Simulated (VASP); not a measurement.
Runs of VASP 6.6.1 on Sm. The structure is hexagonal, space group P6_3/mmc (No. 194). The conventional cell has a = 3.644 Å, b = 3.644 Å, c = 5.876 Å, α = 90.00°, β = 90.00°, γ = 120.00°. Sm (site symmetry -6m2) has 12 Sm at 3.61 to 3.64 Å within 4.7 Å. This isn't the form of Sm at room conditions, which is rhombohedral.

```tsv
level	spin	k mesh	cutoff (eV)	second try	gap on the mesh (eV)	pressure (GPa)	moment (μB)
PBEsol	collinear, ferromagnetic start	7 × 7 × 4	520	-	none	0.5	13.25
PBEsol	collinear, antiferromagnetic start	7 × 7 × 4	520	-	none	0.2	0.00
PBEsol	collinear, antiferromagnetic start	8 × 8 × 5	690	not_converged	none	0.2	0.00
PBEsol	collinear, ferrimagnetic start	7 × 7 × 4	520	-	none	(a)	13.25
PBE	off	8 × 8 × 5	690	not_converged	none	-3.7	-
```

Alike in all rows: task single point; potentials or basis VASP PAW PBE potentials, release 64 (Sm); cell as given; smearing fermi-dirac 0.05 eV.

Problem. Fill in the values left out.

Solution. (a) 0.6.

Caveats: spin-orbit coupling is left out, which moves the levels of the heavy elements; semilocal functionals describe open f shells poorly, which spoils levels, moments and volumes; the magnetic or orbital state may not be the lowest (at least some runs); the PAW data sets were made with another functional, which shifts forces and pressure a little (at least some runs); the antiferromagnetic order is the one typed at the start, and another may lie lower (at least some runs); the cell stands under tension (at least some runs).

A k mesh can miss the band edges, and the runs leave out spin-orbit coupling on Sm.

A gap of «none» marks levels without a gap at the run's occupations.

Wall time of the runs with 2 atoms in the input: PBEsol single point (4 runs), 2.5 to 9.7 min each on 1 to 4 MPI ranks; PBE single point, 5.6 min on 4 MPI ranks. They ran on AMD EPYC 9R45 (Zen 5) or Intel Xeon 6975P-C (Granite Rapids). Launch command of the longest: `mpirun -np 1 vasp_std > vasp.out`. The times give a sense of scale, and aren't a controlled comparison. The hosts were shared with other jobs, which can slow a run.
